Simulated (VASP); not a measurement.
A run of VASP 6.6.1 is set up as follows.

Contents of INCAR:

```
SYSTEM = SiW2
  PREC = Accurate
  ENCUT = 600
  EDIFF = 1E-6
  ISMEAR = 0
  SIGMA = 0.1
  LREAL = .False.
  LASPH = .True.
  NELM = 80
  ALGO = Fast
  ISIF = 4
  LWAVE = .False.
  LCHARG = .False.
  GGA = PE
  IBRION = 2
  NSW = 50
  EDIFFG = -0.01
```

File KPOINTS:

```
regular mesh
0
Gamma
  10 10 4
  0 0 0
```

The input POSCAR:

```
SiW2
1.0
    3.2641209188      0.0000000000      0.0000000000
    0.0000000000      3.2641209188      0.0000000000
    0.0000000000      0.0000000000      8.9025808487
Si W
2 4
Direct
    0.0000000000      0.5000000000      0.9183110880
    0.5000000000      0.0000000000      0.0816889120
    0.0000000000      0.5000000000      0.5881290521
    0.5000000000      0.0000000000      0.4118709479
    0.5000000000      0.0000000000      0.7734758153
    0.0000000000      0.5000000000      0.2265241847
```

Potentials or basis: VASP PAW PBE potentials, release 64 (Si, W_sv).

Launch:

```sh
$ cat potpaw_PBE.64/Si/POTCAR potpaw_PBE.64/W_sv/POTCAR > POTCAR
$ mpirun -np 1 vasp_std > vasp.out
```

Problem. Estimate the band gap on the k mesh.

Solution. Zero (bands 32 and 33 overlap by 0.51 eV).

Stress tensor (GPa, compression positive):
```
-13.07   0.00   0.00
  0.00 -13.07   0.00
  0.00   0.00 -13.16
```

Caveat: spin-orbit coupling is left out, which moves the levels of the heavy elements.

Cost: the PBE cell relaxation behind this (6 atoms in its input) took 11 min of wall time on one MPI rank of Intel Xeon Platinum 8488C (Sapphire Rapids). The host was shared with other jobs, which can slow a run.
